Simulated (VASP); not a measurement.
# ZrH3 (P1) in VASP: a series of runs, part 2 of 2

VASP 6.6.1. Earlier steps stand in the parts before.

### 3 Single point, PBEsol

The input, INCAR:

```
PREC     = Accurate       # precision mode
ENCUT    = 500            # plane-wave cutoff, eV
EDIFF    = 1E-6           # SCF threshold, eV
ISMEAR   = -1             # smearing method
SIGMA    = 0.1            # smearing width, eV
LREAL    = False          # projectors in reciprocal space
LASPH    = True           # aspherical terms in the spheres
NELM     = 120            # most SCF steps
ALGO     = Normal         # electronic algorithm
ISIF     = 2              # what is computed and relaxed
LWAVE    = False          # write WAVECAR
LCHARG   = True           # write CHGCAR
GGA      = PS             # functional
LELF     = True           # ELF
LVHAR    = True         
NBANDS   = 16             # bands
GGA_COMPAT= False
```

The input, KPOINTS:

```
Automatic mesh
0
Gamma
  4 4 4
```

The input, POSCAR:

```
ZrH3
1.0
    3.1260380000      0.0000000000      0.0000000000
    0.0000000000      3.1260380000      0.0000000000
    0.0000000000      0.0000000000      3.1260380000
Zr H
1 3
Direct
    0.0000298337      0.0002259594     -0.0001296209
   -0.0015643963      0.4764384988      0.4990199780
    0.4966361902     -0.0105011787      0.5062619773
    0.5022282562      0.5136133608      0.0064487246
```

Potentials or basis: VASP PAW PBE potentials, release 64 (Zr_sv, H).

Run with:

```
cat potpaw_PBE.64/Zr_sv/POTCAR potpaw_PBE.64/H/POTCAR > POTCAR
mpirun -np 1 vasp_std > vasp.out
```

OUTCAR:

```text
PREC = Accurate
   ENCUT = 500
   EDIFF = 1E-6
   ISMEAR = -1
   LREAL = False
   LASPH = True
   NELM = 120
   ISIF = 2
   GGA = PS

 ion  position               nearest neighbor table
   1  0.000  0.000  1.000-   2 2.16   2 2.16   4 2.18   4 2.19   3 2.19   3 2.20   3 2.22   3 2.23
                             4 2.24   4 2.25   2 2.26   2 2.27
   2  0.998  0.476  0.499-   1 2.16   1 2.16   1 2.26   1 2.27
   3  0.497  0.989  0.506-   1 2.19   1 2.20   1 2.22   1 2.23
   4  0.502  0.514  0.006-   1 2.18   1 2.19   1 2.24   1 2.25

  LATTYP: Found a simple cubic cell.
 ALAT       =     3.1260380000

  Lattice vectors:

 A1 = (   3.1260380000,   0.0000000000,   0.0000000000)
 A2 = (   0.0000000000,   3.1260380000,   0.0000000000)
 A3 = (   0.0000000000,   0.0000000000,   3.1260380000)

Analysis of symmetry for initial positions (statically):
=====================================================================
 Subroutine PRICEL returns:
 Original cell was already a primitive cell.

 Routine SETGRP: Setting up the symmetry group for a
 simple cubic supercell.

[... 165 lines left out ...]
  ---------------------------------------------------
  free energy    TOTEN  =       -20.21662082 eV

  energy without entropy =      -20.17352704  energy(sigma->0) =      -20.19507393

 E-fermi :   8.0535     XC(G=0): -11.3074

 val. band max:        7.8805161647   @ k =   0.0000   0.5000   0.0000
 cond. band min:       8.1677165102   @ k =   0.2500   0.5000   0.2500
 fundamental gap:      0.2872003454
 Fermi energy:         8.0535469707

 k-point     1 :       0.0000    0.0000    0.0000
  band No.  band energies     occupation
      1     -41.4930      2.00000
      2     -19.2432      2.00000
      3     -19.2420      2.00000
      4     -19.2405      2.00000
      5      -2.4215      2.00000
      6       3.5603      2.00000
[... 433 lines left out ...]
      3     -19.5180      2.00000
      4     -19.5119      2.00000
      5       0.3335      2.00000
      6       3.8199      2.00000
[... 8 lines left out ...]
     15      19.3755      0.00000
     16      19.7379      0.00000

 [... further k-points ...]
[... 5 lines left out ...]
  --------------------------------------------------------------------------------------
  -------------------------------------------------------------------------------------
  Total       -0.7635638     -0.6299687     -0.7167824      0.0048702      0.0032710     -0.0021760
  in kB      -40.0472922    -33.0405156    -37.5937080      0.2554317      0.1715565     -0.1141282
  external PRESSURE =     -36.8938386 kB  Pullay stress =       0.0000000 kB

 VOLUME and BASIS-vectors are now :
 -----------------------------------------------------------------------------
  energy-cutoff  :      500.00
  volume of cell :       30.55
      direct lattice vectors                 reciprocal lattice vectors
     3.126038000  0.000000000  0.000000000     0.319893744  0.000000000  0.000000000
     0.000000000  3.126038000  0.000000000     0.000000000  0.319893744  0.000000000
     0.000000000  0.000000000  3.126038000     0.000000000  0.000000000  0.319893744

 POSITION                                       TOTAL-FORCE (eV/Angst)
 -----------------------------------------------------------------------------------
      0.00009      0.00071      3.12563        -0.006022     -0.047168      0.005393
      3.12115      1.48936      1.55996         0.007787      0.127448      0.031413
      1.55250      3.09321      1.58259         0.017918      0.044804     -0.014042
      1.56998      1.60557      0.02016        -0.019682     -0.125084     -0.022764
 -----------------------------------------------------------------------------------
    total drift:                               -0.000011      0.000006      0.000008

  FREE ENERGIE OF THE ION-ELECTRON SYSTEM (eV)
  ---------------------------------------------------
  free  energy   TOTEN  =       -20.2166208152 eV

  energy  without entropy=      -20.1735270371  energy(sigma->0) =      -20.19507393
```

OSZICAR:

```text
N       E                     dE             d eps       ncg     rms          rms(c)
DAV:   1     0.838209187961E+02    0.83821E+02   -0.73750E+03  1152   0.857E+02
DAV:   2    -0.184836556605E+02   -0.10230E+03   -0.96999E+02  1536   0.241E+02
DAV:   3    -0.216627287730E+02   -0.31791E+01   -0.31515E+01  1632   0.364E+01
DAV:   4    -0.217006128331E+02   -0.37884E-01   -0.37850E-01  1312   0.376E+00
DAV:   5    -0.217015836906E+02   -0.97086E-03   -0.97083E-03  1624   0.393E-01    0.171E+01
DAV:   6    -0.203621301640E+02    0.13395E+01   -0.91197E-01  1248   0.915E+00    0.668E+00
DAV:   7    -0.202156607800E+02    0.14647E+00   -0.35491E-01  1440   0.483E+00    0.115E+00
DAV:   8    -0.202199872425E+02   -0.43265E-02   -0.56124E-02  1432   0.225E+00    0.902E-01
DAV:   9    -0.202166613993E+02    0.33258E-02   -0.39841E-03  1352   0.709E-01    0.684E-02
DAV:  10    -0.202166392067E+02    0.22193E-04   -0.42965E-04  1400   0.154E-01    0.510E-02
DAV:  11    -0.202166247950E+02    0.14412E-04   -0.24075E-05  1432   0.443E-02    0.131E-02
DAV:  12    -0.202166207397E+02    0.40553E-05   -0.58178E-06  1440   0.236E-02    0.381E-03
DAV:  13    -0.202166208152E+02   -0.75432E-07   -0.28750E-07   792   0.503E-03
   1 F= -.20216621E+02 E0= -.20195074E+02  d E =-.430938E-01
```

stdout:

```text
POSCAR found type information on POSCAR ZrH
 POSCAR found :  2 types and       4 ions
 scaLAPACK will be used
 -----------------------------------------------------------------------------
|                                                                             |
|                                                                             |
|     You enforced a specific xc type in the INCAR file but a different       |
|     I HOPE YOU KNOW WHAT YOU ARE DOING!                                     |
|                                                                             |
 -----------------------------------------------------------------------------

 LDA part: xc-table for (Slater+PW92), standard interpolation
 POSCAR, INCAR and KPOINTS ok, starting setup
 FFT: planning ... GRIDC
 FFT: planning ... GRID_SOFT
 FFT: planning ... GRID
 WAVECAR not read
 entering main loop
```

Run time: 17 s. Hardware: 1 thread of Intel Xeon 8259CL, shared host; peak memory 0.14 GiB.

What came out:

```
Free energy   : -20.2166 eV
Pressure      : -3.7 GPa
Largest force : 0.131 eV/Å
```

Forces on the atoms (eV/Å):
```
Zr  -0.006 -0.047  0.005
H    0.008  0.127  0.031
H    0.018  0.045 -0.014
H   -0.020 -0.125 -0.023
```

Stress tensor (GPa, compression positive):
```
-4.00  0.03 -0.01
 0.03 -3.30  0.02
-0.01  0.02 -3.76
```

Caveat: the k points lie up to 0.50 Å⁻¹ apart; the PAW data sets were made with another functional, which shifts forces and pressure a little.

### 4 Single point, PBEsol

The input, INCAR:

```
SYSTEM = ZrH3
PREC = Accurate ; ENCUT = 500
EDIFF = 1E-6 ; ISMEAR = -1
SIGMA = 0.1 ; LREAL = .False.
LASPH = .True. ; NELM = 120
ALGO = Normal ; ISIF = 2
LWAVE = .False. ; LCHARG = .False.
GGA = PS ; NBANDS = 16
GGA_COMPAT = .False.
```

The input, KPOINTS:

```
Automatic mesh
0
Gamma
  4 4 4
  0 0 0
```

The input, POSCAR:

```
ZrH3
1.0
    3.1260380000      0.0000000000      0.0000000000
    0.0000000000      3.1260380000      0.0000000000
    0.0000000000      0.0000000000      3.1260380000
Zr H
1 3
Direct
    0.0000357160      0.0002704760     -0.0001554647
   -0.0018648376      0.4719263567      0.4988770779
    0.4959916090     -0.0125311478      0.5074924822
    0.5026409282      0.5161267290      0.0076999843
```

Run with:

```
cat potpaw_PBE.64/Zr_sv/POTCAR potpaw_PBE.64/H/POTCAR > POTCAR
mpirun -np 1 vasp_std > vasp.out
```

Run time: 19 s. Hardware: 1 thread of Intel Xeon 8259CL, shared host; peak memory 0.14 GiB.

It converged, with:

- Free energy: -20.2129 eV
- Pressure: -3.6 GPa
- Largest force: 0.166 eV/Å

Forces in eV/Å, atoms in the order of the input:
```
Zr  -0.009 -0.069  0.008
H    0.010  0.161  0.037
H    0.023  0.058 -0.018
H   -0.024 -0.150 -0.027
```

Stress tensor (GPa, compression positive):
```
-4.04  0.03 -0.02
 0.03 -3.12  0.02
-0.02  0.02 -3.67
```

Levels at points of the mesh, in eV from the Fermi level:
| k point | band 3 | band 4 | band 5 | band 6 | band 7 | band 8 | band 9 | band 10 | band 11 | band 12 |
| --- | --- | --- | --- | --- | --- | --- | --- | --- | --- | --- |
| (0.00, 0.00, 0.00) | -27.29 | -27.29 | -10.47 | -4.50 | -4.46 | 3.35 | 3.35 | 3.36 | 5.50 | 5.60 |
| (0.50, 0.00, 0.00) | -27.23 | -27.22 | -6.93 | -6.63 | -1.87 | -0.22 | 0.55 | 0.60 | 3.62 | 5.41 |
| (0.00, 0.50, 0.00) | -27.23 | -27.22 | -6.96 | -6.61 | -1.88 | -0.17 | 0.55 | 0.55 | 3.62 | 5.41 |
| (0.00, 0.00, 0.50) | -27.23 | -27.23 | -6.94 | -6.62 | -1.87 | -0.39 | 0.55 | 0.78 | 3.62 | 5.40 |
| (0.50, 0.50, 0.00) | -27.91 | -27.16 | -7.16 | -3.77 | -3.71 | -1.92 | 1.17 | 1.17 | 4.97 | 7.94 |
| (0.00, 0.50, 0.50) | -27.91 | -27.16 | -7.15 | -3.74 | -3.73 | -1.95 | 1.17 | 1.17 | 4.97 | 7.93 |
| (0.50, 0.00, 0.50) | -27.91 | -27.16 | -7.15 | -3.73 | -3.73 | -1.97 | 1.18 | 1.19 | 4.97 | 7.92 |
| (0.50, 0.50, 0.50) | -27.80 | -27.79 | -6.17 | -6.16 | -6.16 | 3.19 | 5.18 | 5.19 | 5.59 | 5.64 |

Caveat: the k points lie up to 0.50 Å⁻¹ apart; the PAW data sets were made with another functional, which shifts forces and pressure a little.

### 5 Single point, PBEsol

The input, INCAR:

```
PREC = Accurate
ENCUT = 500
EDIFF = 1E-6
ISMEAR = -1
SIGMA = 0.1
LREAL = False
LASPH = True
NELM = 120
ALGO = Normal
ISIF = 2
LWAVE = False
LCHARG = True
GGA = PS
LELF = True
LVHAR = True
NBANDS = 16
GGA_COMPAT = False
```

The input, KPOINTS:

```
Automatic mesh
0
Gamma
  4 4 4
```

The input, POSCAR:

```
ZrH3
1.0
    3.1260380000      0.0000000000      0.0000000000
    0.0000000000      3.1260380000      0.0000000000
    0.0000000000      0.0000000000      3.1260380000
Zr H
1 3
Direct
    0.0000415233      0.0003144127     -0.0001812465
   -0.0021577467      0.4675360723      0.4987627155
    0.4953641613     -0.0145168872      0.5087098249
    0.5030357304      0.5185264876      0.0089302530
```

Run with:

```
cat potpaw_PBE.64/Zr_sv/POTCAR potpaw_PBE.64/H/POTCAR > POTCAR
mpirun -np 1 vasp_std > vasp.out
```

Wall time 21 s (1 thread of Intel Xeon 8259CL, shared host); peak memory 0.14 GiB.

It converged, with:

```
Free energy   : -20.2086 eV
Pressure      : -3.5 GPa
Largest force : 0.202 eV/Å
```

Forces on the atoms (eV/Å):
```
Zr  -0.012 -0.094  0.011
H    0.012  0.197  0.043
H    0.028  0.071 -0.022
H   -0.027 -0.174 -0.032
```

Stress tensor (GPa, compression positive):
```
-4.08  0.04 -0.02
 0.04 -2.92  0.03
-0.02  0.03 -3.56
```

Levels at points of the mesh, in eV from the Fermi level:
```csv
k point,band 4,band 5,band 6,band 7,band 8,band 9,band 10,band 11
"(0.00, 0.00, 0.00)",-27.29,-10.47,-4.50,-4.46,3.35,3.35,3.36,5.47
"(0.50, 0.00, 0.00)",-27.22,-6.93,-6.63,-1.87,-0.23,0.55,0.62,3.62
"(0.00, 0.50, 0.00)",-27.22,-6.96,-6.61,-1.88,-0.16,0.55,0.56,3.63
"(0.00, 0.00, 0.50)",-27.22,-6.94,-6.61,-1.87,-0.45,0.55,0.85,3.62
"(0.50, 0.50, 0.00)",-27.16,-7.16,-3.78,-3.71,-1.90,1.17,1.17,4.97
"(0.00, 0.50, 0.50)",-27.16,-7.14,-3.75,-3.73,-1.94,1.17,1.17,4.98
"(0.50, 0.00, 0.50)",-27.16,-7.15,-3.74,-3.73,-1.97,1.18,1.19,4.97
"(0.50, 0.50, 0.50)",-27.79,-6.17,-6.16,-6.16,3.18,5.18,5.19,5.56
```

Caveat: the k points lie up to 0.50 Å⁻¹ apart; the PAW data sets were made with another functional, which shifts forces and pressure a little.

### 6 Single point, PBEsol

The input, INCAR:

```
SYSTEM = ZrH3
ALGO     = Normal         ! electronic algorithm
EDIFF    = 1E-6           ! SCF threshold, eV
ENCUT    = 500            ! plane-wave cutoff, eV
GGA      = PS             ! functional
GGA_COMPAT= .False.      
ISIF     = 2              ! what is computed and relaxed
ISMEAR   = -1             ! smearing method
LASPH    = .True.         ! aspherical terms in the spheres
LCHARG   = .True.         ! write CHGCAR
LELF     = .True.         ! ELF
LREAL    = .False.        ! projectors in reciprocal space
LVHAR    = .True.       
LWAVE    = .False.        ! write WAVECAR
NBANDS   = 16             ! bands
NELM     = 120            ! most SCF steps
PREC     = Accurate       ! precision mode
SIGMA    = 0.1            ! smearing width, eV
```

The input, KPOINTS:

```
k-points
0
Gamma
  4 4 4
  0 0 0
```

The input, POSCAR:

```
ZrH3
1.0
    3.1260380000      0.0000000000      0.0000000000
    0.0000000000      3.1260380000      0.0000000000
    0.0000000000      0.0000000000      3.1260380000
Zr H
1 3
Direct
    0.0000472281      0.0003575628     -0.0002069431
   -0.0024415367      0.4632943545      0.4986812602
    0.4947575865     -0.0164481784      0.5099109818
    0.5034098178      0.5207944265      0.0101360823
```

Potentials or basis: VASP PAW PBE potentials, release 64 (Zr_sv, H).

Run with:

```
cat potpaw_PBE.64/Zr_sv/POTCAR potpaw_PBE.64/H/POTCAR > POTCAR
mpirun -np 1 vasp_std > vasp.out
```

OUTCAR:

```text
SYSTEM = ZrH3
   EDIFF = 1E-6
   ENCUT = 500
   GGA = PS
   ISIF = 2
   ISMEAR = -1
   LASPH = .True.
   LREAL = .False.
   NELM = 120
   PREC = Accurate

 ion  position               nearest neighbor table
   1  0.000  0.000  1.000-   2 2.13   2 2.13   4 2.16   4 2.17   3 2.18   3 2.20   3 2.22   3 2.25
                             4 2.25   4 2.26   2 2.29   2 2.30
   2  0.998  0.463  0.499-   1 2.13   1 2.13   1 2.29   1 2.30
   3  0.495  0.984  0.510-   1 2.18   1 2.20   1 2.22   1 2.25
   4  0.503  0.521  0.010-   1 2.16   1 2.17   1 2.25   1 2.26

  LATTYP: Found a simple cubic cell.
[... 655 lines left out ...]
  --------------------------------------------------------------------------------------
  -------------------------------------------------------------------------------------
  Total       -0.7847649     -0.5165236     -0.6522600      0.0105550      0.0069229     -0.0060056
  in kB      -41.1592457    -27.0905590    -34.2096434      0.5535855      0.3630925     -0.3149811
  external PRESSURE =     -34.1531494 kB  Pullay stress =       0.0000000 kB

 VOLUME and BASIS-vectors are now :
 -----------------------------------------------------------------------------
  energy-cutoff  :      500.00
  volume of cell :       30.55
      direct lattice vectors                 reciprocal lattice vectors
     3.126038000  0.000000000  0.000000000     0.319893744  0.000000000  0.000000000
     0.000000000  3.126038000  0.000000000     0.000000000  0.319893744  0.000000000
     0.000000000  0.000000000  3.126038000     0.000000000  0.000000000  0.319893744

 POSITION                                       TOTAL-FORCE (eV/Angst)
 -----------------------------------------------------------------------------------
      0.00015      0.00112      3.12539        -0.015658     -0.119770      0.013874
      3.11841      1.44828      1.55890         0.013935      0.232176      0.048490
      1.54663      3.07462      1.59400         0.032606      0.084357     -0.026169
      1.57368      1.62802      0.03169        -0.030883     -0.196764     -0.036195
 -----------------------------------------------------------------------------------
    total drift:                               -0.000014      0.000029     -0.000009

  FREE ENERGIE OF THE ION-ELECTRON SYSTEM (eV)
  ---------------------------------------------------
  free  energy   TOTEN  =       -20.2035839021 eV

  energy  without entropy=      -20.1611031576  energy(sigma->0) =      -20.18234353
```

OSZICAR:

```text
N       E                     dE             d eps       ncg     rms          rms(c)
DAV:   1     0.838345824311E+02    0.83835E+02   -0.73760E+03  1152   0.857E+02
DAV:   2    -0.184651195511E+02   -0.10230E+03   -0.97025E+02  1536   0.241E+02
DAV:   3    -0.216459359494E+02   -0.31808E+01   -0.31534E+01  1624   0.364E+01
DAV:   4    -0.216841473142E+02   -0.38211E-01   -0.38179E-01  1312   0.378E+00
DAV:   5    -0.216851231789E+02   -0.97586E-03   -0.97583E-03  1624   0.396E-01    0.171E+01
DAV:   6    -0.203481789651E+02    0.13369E+01   -0.92451E-01  1248   0.915E+00    0.671E+00
DAV:   7    -0.202026473981E+02    0.14553E+00   -0.35729E-01  1448   0.482E+00    0.116E+00
DAV:   8    -0.202066825352E+02   -0.40351E-02   -0.56133E-02  1432   0.223E+00    0.895E-01
DAV:   9    -0.202036304734E+02    0.30521E-02   -0.38140E-03  1384   0.690E-01    0.695E-02
DAV:  10    -0.202036019323E+02    0.28541E-04   -0.41129E-04  1384   0.152E-01    0.497E-02
DAV:  11    -0.202035874226E+02    0.14510E-04   -0.23266E-05  1504   0.433E-02    0.125E-02
DAV:  12    -0.202035838208E+02    0.36018E-05   -0.53432E-06  1408   0.223E-02    0.341E-03
DAV:  13    -0.202035839021E+02   -0.81266E-07   -0.25833E-07   808   0.467E-03
   1 F= -.20203584E+02 E0= -.20182344E+02  d E =-.424807E-01
```

stdout:

```text
POSCAR found type information on POSCAR ZrH
 POSCAR found :  2 types and       4 ions
 scaLAPACK will be used
 -----------------------------------------------------------------------------
|                                                                             |
|                                                                             |
|     You enforced a specific xc type in the INCAR file but a different       |
|     I HOPE YOU KNOW WHAT YOU ARE DOING!                                     |
|                                                                             |
 -----------------------------------------------------------------------------

 LDA part: xc-table for (Slater+PW92), standard interpolation
 POSCAR, INCAR and KPOINTS ok, starting setup
 FFT: planning ... GRIDC
 FFT: planning ... GRID_SOFT
 FFT: planning ... GRID
 WAVECAR not read
 entering main loop
```

Wall time 22 s (1 thread of Intel Xeon 8259CL, shared host); peak memory 0.14 GiB.

Results:

* Free energy: -20.2036 eV
* Pressure: -3.4 GPa
* Largest force: 0.238 eV/Å

Forces in eV/Å, atoms in the order of the input:
```
Zr  -0.016 -0.120  0.014
H    0.014  0.232  0.048
H    0.033  0.084 -0.026
H   -0.031 -0.197 -0.036
```

Caveat: the k points lie up to 0.50 Å⁻¹ apart; the PAW data sets were made with another functional, which shifts forces and pressure a little.
